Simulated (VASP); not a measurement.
# GaAs (R3m) in VASP: single point with LDA

Aim: the single point of GaAs with LDA.

All numbers are computed with VASP 6.6.1; they aren't measurements. Logs are shortened: lines on timing, memory, paths and dates and some standing lists are left out, and cuts for length are marked.

## (1) The cell of the first run

The structure is trigonal, space group R3m (No. 160). Conventional cell: a = 3.932 Å, b = 3.932 Å, c = 10.189 Å, α = 90.00°, β = 90.00°, γ = 120.00°. Within 3.2 Å of Ga (site symmetry 3m) lie 4 As at 2.44 to 2.51 Å. As (site symmetry 3m) has 4 Ga at 2.44 to 2.51 Å within 3.2 Å.

## (2) Single point, LDA

Contents of INCAR:

```
PREC     = Accurate       # precision mode
ENCUT    = 520            # plane-wave cutoff, eV
EDIFF    = 1E-6           # SCF threshold, eV
ISMEAR   = 0              # smearing method
SIGMA    = 0.01           # smearing width, eV
LREAL    = F              # projectors in reciprocal space
LASPH    = T              # aspherical terms in the spheres
NELM     = 60             # most SCF steps
ALGO     = Normal         # electronic algorithm
ISIF     = 2              # what is computed and relaxed
LWAVE    = F              # write WAVECAR
LCHARG   = F              # write CHGCAR
NBANDS   = 16             # bands
```

Contents of KPOINTS:

```
Automatic mesh
0
Gamma
  10 10 10
```

Contents of POSCAR:

```
GaAs
1.0
    0.1073824567      2.8876543239      2.8876543239
    2.8876543239      0.1073824567      2.8876543239
    2.8876543239      2.8876543239      0.1073824567
Ga As
1 1
Direct
    0.0020675593      0.0020675593      0.0020675593
    0.2479324407      0.2479324407      0.2479324407
```

Potentials or basis: VASP PAW LDA potentials, release 64 (Ga_d, As).

On the command line:

```
$ cat potpaw_LDA.64/Ga_d/POTCAR potpaw_LDA.64/As/POTCAR > POTCAR
$ mpirun -np 1 vasp_std > vasp.out
```

OUTCAR:

```text
PREC = Accurate
   ENCUT = 520
   EDIFF = 1E-6
   ISMEAR = 0
   LREAL = F
   LASPH = T
   NELM = 60
   ISIF = 2

 ion  position               nearest neighbor table
   1  0.002  0.002  0.002-   2 2.44   2 2.44   2 2.44   2 2.51
   2  0.248  0.248  0.248-   1 2.44   1 2.44   1 2.44   1 2.51

  LATTYP: Found a trigonal (rhomboedric) cell.
 ALAT       =     4.0851714751
 COS(alpha) =     0.5368155734

  Lattice vectors:

 A1 = (   0.1073824567,   2.8876543239,   2.8876543239)
 A2 = (   2.8876543239,   0.1073824567,   2.8876543239)
 A3 = (   2.8876543239,   2.8876543239,   0.1073824567)

Analysis of symmetry for initial positions (statically):
=====================================================================
 Subroutine PRICEL returns:
 Original cell was already a primitive cell.

 Routine SETGRP: Setting up the symmetry group for a
 trigonal (rhombohedral) supercell.

 Subroutine GETGRP returns: Found  6 space group operations
 (whereof  6 operations were pure point group operations)
 out of a pool of 12 trial point group operations.

The static configuration has the point symmetry C_3v.

Analysis of symmetry for dynamics (positions and initial velocities):
=====================================================================
 Subroutine PRICEL returns:
 Original cell was already a primitive cell.

 Routine SETGRP: Setting up the symmetry group for a
 trigonal (rhombohedral) supercell.

 Subroutine GETGRP returns: Found  6 space group operations
 (whereof  6 operations were pure point group operations)
 out of a pool of 12 trial point group operations.

The dynamic configuration has the point symmetry C_3v.

 Subroutine INISYM returns: Found  6 space group operations
 (whereof  6 operations are pure point group operations),
 and found     1 'primitive' translations

----------------------------------------------------------------------------------------

                                     Primitive cell

  volume of cell :      45.4727

  direct lattice vectors                    reciprocal lattice vectors
     0.107382457  2.887654324  2.887654324    -0.183121295  0.176555761  0.176555761
     2.887654324  0.107382457  2.887654324     0.176555761 -0.183121295  0.176555761
     2.887654324  2.887654324  0.107382457     0.176555761  0.176555761 -0.183121295

[... 79 lines left out ...]
   LSORBIT =      F    spin-orbit coupling
   LASPH  =      T    aspherical Exc in radial PAW
   ENCUT  =  520.0 eV  38.22 Ry    6.18 a.u.   7.60  7.60  7.60*2*pi/ulx,y,z
   NELM   =     60;   NELMIN=  2; NELMDL= -5     # of ELM steps
   EDIFF  = 0.1E-05   stopping-criterion for ELM
   LREAL  =      F    real-space projection
   EDIFFG = 0.1E-04   stopping-criterion for IOM
   NSW    =      0    number of steps for IOM
   IBRION =     -1    ionic relax: 0-MD 1-quasi-New 2-CG
   NFREE  =      0    steps in history (QN), initial steepest desc. (CG)
   ISIF   =      2    stress and relaxation
   ISYM   =      2    0-nonsym 1-usesym 2-fastsym
   POTIM  = 0.5000    time-step for ionic-motion
   TEBEG  =    0.0;   TEEND  =   0.0 temperature during run
   PSTRESS=    0.0 pullay stress
   NELECT =      18.0000    total number of electrons
   NUPDOWN=      -1.0000    fix difference up-down
   EMIN   =  10.00;   EMAX   =-10.00  energy-range for DOS
   EFERMI =   0.00;   METHOD = LEGACY
   ISMEAR =     0;   SIGMA  =   0.01  broadening in eV -4-tet -1-fermi 0-gaus
   EFERMI_NEDOS =   21; number of points for ismear=-14 and -15
   IALGO  =     38    algorithm
   IMIX   =      4    mixing-type and parameters
     AMIX     =   0.40;   BMIX     =  1.00
     AMIX_MAG =   1.60;   BMIX_MAG =  1.00
  volume/ion in A,a.u.               =      22.74       153.43
  Fermi-wavevector in a.u.,A,eV,Ry     =   1.202030  2.271508 19.658748  1.444877
  Thomas-Fermi vector in A             =   2.337823
   LORBIT       =      0    0 simple, 1 ext, 2 COOP (PROOUT), +10 PAW based schemes
   GGA     = CA    functional components
   LHFCALC =     F    Hartree Fock is set to
   AEXX    =    0.0000 exact exchange contribution
   IVDW    =     0    specifies the selected vdW correction
   LEPSILON=     F    determine dielectric tensor
   LRPA    =     F    only Hartree local field effects (RPA)
 non-spin polarized calculation
 Gauss-broadening in eV      SIGMA  =   0.01
  energy-cutoff  :      520.00
  volume of cell :       45.47
 maximum number of plane-waves:      1267
   NGX = 15   NGY = 15   NGZ = 15

 number of electron      18.0000002 magnetization

 Free energy of the ion-electron system (eV)
  ---------------------------------------------------
  ext. energy  EPLUGINS =         0.00000000
  ---------------------------------------------------
  free energy    TOTEN  =        -9.59864554 eV

  energy without entropy =       -9.59864554  energy(sigma->0) =       -9.59864554

 E-fermi :   3.9199     XC(G=0):  -9.8855

 val. band max:        3.8855645968   @ k =   0.0000   0.0000   0.0000
 cond. band min:       3.9531909503   @ k =   0.0000   0.0000   0.0000
 fundamental gap:      0.0676263535
 Fermi energy:         3.9198943649

 k-point     1 :       0.0000    0.0000    0.0000
  band No.  band energies     occupation
      1     -11.1781      2.00000
      2     -11.1781      2.00000
      3     -11.1769      2.00000
      4     -11.1014      2.00000
      5     -11.1014      2.00000
      6      -8.9778      2.00000
[... 433 lines left out ...]
      3     -11.1389      2.00000
      4     -11.1182      2.00000
      5     -11.0917      2.00000
      6      -7.2522      2.00000
[... 8 lines left out ...]
     15      15.8685      0.00000
     16      16.4497      0.00000

 [... further k-points ...]

------------------------ aborting loop because EDIFF is reached ----------------------------------------

  FORCE on cell =-STRESS in cart. coord.  units (eV):
  Direction    XX          YY          ZZ          XY          YZ          ZX
  --------------------------------------------------------------------------------------
  -------------------------------------------------------------------------------------
  Total       -0.5433051     -0.5433051     -0.5433051     -0.6121146     -0.6121146     -0.6121146
  in kB      -19.1427266    -19.1427266    -19.1427266    -21.5671500    -21.5671500    -21.5671500
  external PRESSURE =     -19.1427266 kB  Pullay stress =       0.0000000 kB

 VOLUME and BASIS-vectors are now :
 -----------------------------------------------------------------------------
  energy-cutoff  :      520.00
  volume of cell :       45.47
      direct lattice vectors                 reciprocal lattice vectors
     0.107382457  2.887654324  2.887654324    -0.183121295  0.176555761  0.176555761
     2.887654324  0.107382457  2.887654324     0.176555761 -0.183121295  0.176555761
     2.887654324  2.887654324  0.107382457     0.176555761  0.176555761 -0.183121295

 POSITION                                       TOTAL-FORCE (eV/Angst)
 -----------------------------------------------------------------------------------
      0.01216      0.01216      0.01216         0.004206      0.004206      0.004206
      1.45851      1.45851      1.45851        -0.004206     -0.004206     -0.004206
 -----------------------------------------------------------------------------------
    total drift:                               -0.000141     -0.000141     -0.000141

  FREE ENERGIE OF THE ION-ELECTRON SYSTEM (eV)
  ---------------------------------------------------
  free  energy   TOTEN  =        -9.5986455422 eV

  energy  without entropy=       -9.5986455420  energy(sigma->0) =       -9.59864554
```

stdout:

```text
POSCAR found type information on POSCAR GaAs
 POSCAR found :  2 types and       2 ions
 scaLAPACK will be used
 LDA part: xc-table for (Slater(with rela. corr.)+CA(PZ))
 , standard interpolation
 POSCAR, INCAR and KPOINTS ok, starting setup
 FFT: planning ... GRIDC
 FFT: planning ... GRID_SOFT
 FFT: planning ... GRID
 WAVECAR not read
 entering main loop
```

Wall time 31 s (1 thread of Intel Xeon Platinum 8559C (Emerald Rapids), shared host); peak memory 0.21 GiB.

Results:

```
Free energy            : -9.5986 eV
Pressure               : -1.9 GPa
Largest force          : 0.007 eV/Å
Band gap on the k mesh : 0.07 eV, direct
```

Forces in eV/Å, atoms in the order of the input:
```
Ga   0.004  0.004  0.004
As  -0.004 -0.004 -0.004
```

Stress tensor (GPa, compression positive):
```
-1.91 -2.16 -2.16
-2.16 -1.91 -2.16
-2.16 -2.16 -1.91
```

A k mesh can miss the band edges.
